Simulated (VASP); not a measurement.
# SnTe (Fm-3m) in VASP: single point with LDA

Aim: the single point of SnTe with LDA.

Everything below comes from runs of VASP 6.6.1. Logs are shortened: lines on timing, memory, paths and dates and some standing lists are left out, and cuts for length are marked.

### 1 The cell of the first run

Symmetry: Fm-3m, No. 225, cubic system. Conventional cell: a = 6.236 Å, b = 6.236 Å, c = 6.236 Å, α = 90.00°, β = 90.00°, γ = 90.00°. Sn (site symmetry m-3m) has 6 Te at 3.12 Å within 4.1 Å. Within 4.1 Å of Te (site symmetry m-3m) lie 6 Sn at 3.12 Å.

### 2 Single point, LDA

Contents of INCAR:

```
PREC = Accurate ; ENCUT = 500
EDIFF = 1E-6 ; ISMEAR = 0
SIGMA = 0.01 ; LREAL = F
LASPH = T ; NELM = 120
ALGO = Normal ; ISIF = 2
LWAVE = F ; LCHARG = T
GGA = CA ; LELF = T
LVHAR = T ; NBANDS = 17
GGA_COMPAT = F
```

Contents of KPOINTS:

```
Automatic mesh
0
Gamma
  10 10 10
```

Contents of POSCAR:

```
SnTe
1.0
    0.0000000000      3.1177614830      3.1177614830
    3.1177614830      0.0000000000      3.1177614830
    3.1177614830      3.1177614830      0.0000000000
Sn Te
1 1
Direct
    0.0000000000      0.0000000000      0.0000000000
    0.5000000000      0.5000000000      0.5000000000
```

Potentials or basis: VASP PAW LDA potentials, release 64 (Sn_d, Te).

Launch:

```
$ cat potpaw_LDA.64/Sn_d/POTCAR potpaw_LDA.64/Te/POTCAR > POTCAR
$ mpirun -np 1 vasp_std > vasp.out
```

OUTCAR:

```text
PREC = Accurate
   ENCUT = 500
   EDIFF = 1E-6
   ISMEAR = 0
   LREAL = F
   LASPH = T
   NELM = 120
   ISIF = 2
   GGA = CA

 ion  position               nearest neighbor table
   1  0.000  0.000  0.000-   2 3.12   2 3.12   2 3.12   2 3.12   2 3.12   2 3.12
   2  0.500  0.500  0.500-   1 3.12   1 3.12   1 3.12   1 3.12   1 3.12   1 3.12

  LATTYP: Found a face centered cubic cell.
 ALAT       =     6.2355229660

  Lattice vectors:

 A1 = (   0.0000000000,   3.1177614830,   3.1177614830)
 A2 = (   3.1177614830,   0.0000000000,   3.1177614830)
 A3 = (   3.1177614830,   3.1177614830,   0.0000000000)

Analysis of symmetry for initial positions (statically):
=====================================================================
 Subroutine PRICEL returns:
 Original cell was already a primitive cell.

 Routine SETGRP: Setting up the symmetry group for a
 face centered cubic supercell.

 Subroutine GETGRP returns: Found 48 space group operations
 (whereof 48 operations were pure point group operations)
 out of a pool of 48 trial point group operations.

The static configuration has the point symmetry O_h .

Analysis of symmetry for dynamics (positions and initial velocities):
=====================================================================
 Subroutine PRICEL returns:
 Original cell was already a primitive cell.

 Routine SETGRP: Setting up the symmetry group for a
 face centered cubic supercell.

 Subroutine GETGRP returns: Found 48 space group operations
 (whereof 48 operations were pure point group operations)
 out of a pool of 48 trial point group operations.

The dynamic configuration has the point symmetry O_h .

 Subroutine INISYM returns: Found 48 space group operations
 (whereof 48 operations are pure point group operations),
 and found     1 'primitive' translations

----------------------------------------------------------------------------------------

                                     Primitive cell

  volume of cell :      60.6120

  direct lattice vectors                    reciprocal lattice vectors
     0.000000000  3.117761483  3.117761483    -0.160371473  0.160371473  0.160371473
     3.117761483  0.000000000  3.117761483     0.160371473 -0.160371473  0.160371473
     3.117761483  3.117761483  0.000000000     0.160371473  0.160371473 -0.160371473

  length of vectors
     4.409180574  4.409180574  4.409180574     0.277771538  0.277771538  0.277771538

  position of ions in fractional coordinates (direct lattice)
     0.000000000  0.000000000  0.000000000
     0.500000000  0.500000000  0.500000000

  ion indices of the primitive-cell ions
   primitive index   ion index
                 1           1
                 2           2

----------------------------------------------------------------------------------------

 KPOINTS: Automatic mesh

Automatic generation of k-mesh.
 Grid dimensions read from file:
 generate k-points for:   10   10   10

 Generating k-lattice:

  Cartesian coordinates                     Fractional coordinates (reciprocal lattice)
    -0.016037147  0.016037147  0.016037147     0.100000000  0.000000000  0.000000000
     0.016037147 -0.016037147  0.016037147     0.000000000  0.100000000  0.000000000
     0.016037147  0.016037147 -0.016037147     0.000000000  0.000000000  0.100000000

  Length of vectors
     0.027777154  0.027777154  0.027777154

  Shift w.r.t. Gamma in fractional coordinates (k-lattice)
     0.000000000  0.000000000  0.000000000

 Subroutine IBZKPT returns following result:
 ===========================================

 Found     47 irreducible k-points:

 Following reciprocal coordinates:
            Coordinates               Weight
  0.000000  0.000000  0.000000      1.000000
  0.100000  0.000000  0.000000      8.000000
  0.200000  0.000000  0.000000      8.000000
  0.300000  0.000000  0.000000      8.000000
  0.400000  0.000000  0.000000      8.000000
  0.500000  0.000000  0.000000      4.000000
[... 16 lines left out ...]
  0.300000  0.300000  0.000000      6.000000
  0.400000  0.300000  0.000000     24.000000
 [... further k-points ...]
   k-points           NKPTS =     47   k-points in BZ     NKDIM =     47   number of bands    NBANDS=     17
   number of dos      NEDOS =    301   number of ions     NIONS =      2
   total plane-waves  NPLWV =  32768
   dimension x,y,z NGX =    32 NGY =   32 NGZ =   32
   dimension x,y,z NGXF=    64 NGYF=   64 NGZF=   64
   ions per type =               1   1
   NGX,Y,Z   is equivalent  to a cutoff of  12.07, 12.07, 12.07 a.u.
   NGXF,Y,Z  is equivalent  to a cutoff of  24.13, 24.13, 24.13 a.u.
 SYSTEM =  unknown system
   PREC   = accura    normal or accurate (medium, high low for compatibility)
   ISTART =      0    job   : 0-new  1-cont  2-samecut
   ICHARG =      2    charge: 1-file 2-atom 10-const
   ISPIN  =      1    spin polarized calculation?
   LNONCOLLINEAR =      F non collinear calculations
   LSORBIT =      F    spin-orbit coupling
   LASPH  =      T    aspherical Exc in radial PAW
   ENCUT  =  500.0 eV  36.75 Ry    6.06 a.u.   8.04  8.04  8.04*2*pi/ulx,y,z
   NELM   =    120;   NELMIN=  2; NELMDL= -5     # of ELM steps
   EDIFF  = 0.1E-05   stopping-criterion for ELM
   LREAL  =      F    real-space projection
   EDIFFG = 0.1E-04   stopping-criterion for IOM
   NSW    =      0    number of steps for IOM
   IBRION =     -1    ionic relax: 0-MD 1-quasi-New 2-CG
   NFREE  =      0    steps in history (QN), initial steepest desc. (CG)
   ISIF   =      2    stress and relaxation
   ISYM   =      2    0-nonsym 1-usesym 2-fastsym
   POTIM  = 0.5000    time-step for ionic-motion
   TEBEG  =    0.0;   TEEND  =   0.0 temperature during run
   PSTRESS=    0.0 pullay stress
   NELECT =      20.0000    total number of electrons
   NUPDOWN=      -1.0000    fix difference up-down
   EMIN   =  10.00;   EMAX   =-10.00  energy-range for DOS
   EFERMI =   0.00;   METHOD = LEGACY
   ISMEAR =     0;   SIGMA  =   0.01  broadening in eV -4-tet -1-fermi 0-gaus
   EFERMI_NEDOS =   21; number of points for ismear=-14 and -15
   IALGO  =     38    algorithm
   IMIX   =      4    mixing-type and parameters
     AMIX     =   0.40;   BMIX     =  1.00
     AMIX_MAG =   1.60;   BMIX_MAG =  1.00
  volume/ion in A,a.u.               =      30.31       204.52
  Fermi-wavevector in a.u.,A,eV,Ry     =   1.131267  2.137785 17.412273  1.279766
  Thomas-Fermi vector in A             =   2.267966
   LORBIT       =      0    0 simple, 1 ext, 2 COOP (PROOUT), +10 PAW based schemes
   GGA     = CA    functional components
   LHFCALC =     F    Hartree Fock is set to
   AEXX    =    0.0000 exact exchange contribution
   IVDW    =     0    specifies the selected vdW correction
   LEPSILON=     F    determine dielectric tensor
   LRPA    =     F    only Hartree local field effects (RPA)
 non-spin polarized calculation
 Gauss-broadening in eV      SIGMA  =   0.01
  energy-cutoff  :      500.00
  volume of cell :       60.61
 maximum number of plane-waves:      1572
   NGX = 17   NGY = 17   NGZ = 17

 number of electron      20.0000007 magnetization

 Free energy of the ion-electron system (eV)
  ---------------------------------------------------
  ext. energy  EPLUGINS =         0.00000000
  ---------------------------------------------------
  free energy    TOTEN  =        -8.83240053 eV

  energy without entropy =       -8.83240053  energy(sigma->0) =       -8.83240053

 E-fermi :   7.1947     XC(G=0):  -9.8783

 val. band max:        7.0724947548   @ k =   0.5000   0.0000   0.0000
 cond. band min:       7.2835529649   @ k =   0.5000   0.0000   0.0000
 fundamental gap:      0.2110582101
 Fermi energy:         7.1947477716

 k-point     1 :       0.0000    0.0000    0.0000
  band No.  band energies     occupation
      1     -14.6656      2.00000
      2     -14.6656      2.00000
      3     -14.6545      2.00000
      4     -14.6545      2.00000
      5     -14.6545      2.00000
      6      -5.9146      2.00000
[... 9 lines left out ...]
     16      11.8636      0.00000
     17      13.8217      0.00000

 k-point     2 :       0.1000    0.0000    0.0000
  band No.  band energies     occupation
      1     -14.6661      2.00000
      2     -14.6661      2.00000
      3     -14.6544      2.00000
      4     -14.6539      2.00000
      5     -14.6539      2.00000
      6      -5.8259      2.00000
[... 9 lines left out ...]
     16      12.0776      0.00000
     17      14.6019      0.00000

 k-point     3 :       0.2000    0.0000    0.0000
  band No.  band energies     occupation
      1     -14.6675      2.00000
      2     -14.6675      2.00000
      3     -14.6539      2.00000
      4     -14.6521      2.00000
      5     -14.6521      2.00000
      6      -5.5689      2.00000
[... 9 lines left out ...]
     16      12.6706      0.00000
     17      16.1839      0.00000

 k-point     4 :       0.3000    0.0000    0.0000
  band No.  band energies     occupation
      1     -14.6695      2.00000
      2     -14.6695      2.00000
      3     -14.6534      2.00000
      4     -14.6496      2.00000
      5     -14.6496      2.00000
      6      -5.1795      2.00000
[... 9 lines left out ...]
     16      13.6028      0.00000
     17      17.9745      0.00000
[... 343 lines left out ...]
      1     -14.6704      2.00000
      2     -14.6693      2.00000
      3     -14.6528      2.00000
      4     -14.6500      2.00000
      5     -14.6487      2.00000
      6      -5.0527      2.00000
[... 9 lines left out ...]
     16      15.3124      0.00000
     17      15.7090      0.00000

 k-point    23 :       0.3000    0.3000    0.0000
  band No.  band energies     occupation
      1     -14.6789      2.00000
      2     -14.6620      2.00000
      3     -14.6576      2.00000
      4     -14.6464      2.00000
      5     -14.6464      2.00000
      6      -4.9545      2.00000
[... 9 lines left out ...]
     16      15.7483      0.00000
     17      15.7484      0.00000

 k-point    24 :       0.4000    0.3000    0.0000
  band No.  band energies     occupation
      1     -14.6813      2.00000
      2     -14.6621      2.00000
      3     -14.6575      2.00000
      4     -14.6450      2.00000
      5     -14.6446      2.00000
      6      -4.6509      2.00000
[... 9 lines left out ...]
     16      16.4464      0.00000
     17      16.8440      0.00000

 [... further k-points ...]

------------------------ aborting loop because EDIFF is reached ----------------------------------------

  FORCE on cell =-STRESS in cart. coord.  units (eV):
  Direction    XX          YY          ZZ          XY          YZ          ZX
  --------------------------------------------------------------------------------------
  -------------------------------------------------------------------------------------
  Total        0.0145087      0.0145087      0.0145087      0.0000000      0.0000000     -0.0000000
  in kB        0.3835139      0.3835139      0.3835139      0.0000000      0.0000000     -0.0000000
  external PRESSURE =       0.3835139 kB  Pullay stress =       0.0000000 kB

 VOLUME and BASIS-vectors are now :
 -----------------------------------------------------------------------------
  energy-cutoff  :      500.00
  volume of cell :       60.61
      direct lattice vectors                 reciprocal lattice vectors
     0.000000000  3.117761483  3.117761483    -0.160371473  0.160371473  0.160371473
     3.117761483  0.000000000  3.117761483     0.160371473 -0.160371473  0.160371473
     3.117761483  3.117761483  0.000000000     0.160371473  0.160371473 -0.160371473

 POSITION                                       TOTAL-FORCE (eV/Angst)
 -----------------------------------------------------------------------------------
      0.00000      0.00000      0.00000        -0.000000      0.000000     -0.000000
      3.11776      3.11776      3.11776         0.000000     -0.000000      0.000000
 -----------------------------------------------------------------------------------
    total drift:                                0.000000     -0.000000     -0.000000

  FREE ENERGIE OF THE ION-ELECTRON SYSTEM (eV)
  ---------------------------------------------------
  free  energy   TOTEN  =        -8.8324005260 eV

  energy  without entropy=       -8.8324005260  energy(sigma->0) =       -8.83240053
```

Wall time 29 s (1 thread of Intel Xeon 8481C, shared host); peak memory 0.18 GiB.

Results:

| Quantity | Value |
| --- | --- |
| Free energy | -8.8324 eV |
| Pressure | 0.0 GPa |
| Band gap on the k mesh | 0.21 eV |

Caveat: semilocal functionals underestimate gaps, and a narrow one can read as zero; spin-orbit coupling is left out, which moves the levels of the heavy elements.
